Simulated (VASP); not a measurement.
Here is a VASP 6.6.1 calculation.

The input POSCAR:

```
MgO
1.0
    0.0000000000      2.1269184909      2.1269184909
    2.1269184909      0.0000000000      2.1269184909
    2.1269184909      2.1269184909      0.0000000000
Mg O
1 1
Direct
    0.0000000000      0.0000000000      0.0000000000
    0.5000000000      0.5000000000      0.5000000000
```

The input INCAR.step1:

```
PREC     = Accurate       # precision mode
ENCUT    = 660            # plane-wave cutoff, eV
ISMEAR   = -1             # smearing method
SIGMA    = 0.05           # smearing width, eV
LREAL    = False          # projectors in reciprocal space
LASPH    = True           # aspherical terms in the spheres
NELM     = 120            # most SCF steps
NBANDS   = 11             # bands
GGA      = PE             # functional
ALGO     = Normal         # electronic algorithm
EDIFF    = 1E-5           # SCF threshold, eV
LWAVE    = True           # write WAVECAR
LCHARG   = False          # write CHGCAR
GGA_COMPAT= False
```

File INCAR.step2:

```
PREC     = Accurate       # precision mode
ENCUT    = 660            # plane-wave cutoff, eV
EDIFF    = 1E-6           # SCF threshold, eV
ISMEAR   = -1             # smearing method
SIGMA    = 0.05           # smearing width, eV
LREAL    = False          # projectors in reciprocal space
LASPH    = True           # aspherical terms in the spheres
NELM     = 120            # most SCF steps
ALGO     = Normal         # electronic algorithm
ISIF     = 2              # what is computed and relaxed
LWAVE    = False          # write WAVECAR
LCHARG   = False          # write CHGCAR
METAGGA  = R2SCAN         # meta-GGA
LMIXTAU  = True         
NBANDS   = 11             # bands
ISTART   = 1            
GGA_COMPAT= False
```

File KPOINTS:

```
Automatic mesh
0
Gamma
  16 16 16
```

Potentials or basis: VASP PAW PBE potentials, release 64 (Mg, O).

Command:

```console
$ cat potpaw_PBE.64/Mg/POTCAR potpaw_PBE.64/O/POTCAR > POTCAR
$ cp INCAR.step1 INCAR
$ mpirun -np 1 vasp_std > vasp.out
$ cp INCAR.step2 INCAR
$ mpirun -np 1 vasp_std > vasp.out
```

Problem. Estimate the pressure.

Solution. -6.8 GPa.

Problem. Predict the band gap on the k mesh.

Solution. 5.31 eV.

Caveat: the cell stands under tension; the PAW data sets were made with another functional, which shifts forces and pressure a little. A k mesh can miss the band edges.

The r2SCAN single point behind this (2 atoms in its input) needed 8.2 min (wall time) on one MPI rank of Intel Xeon 8259CL. The host was shared, so the time is rough.
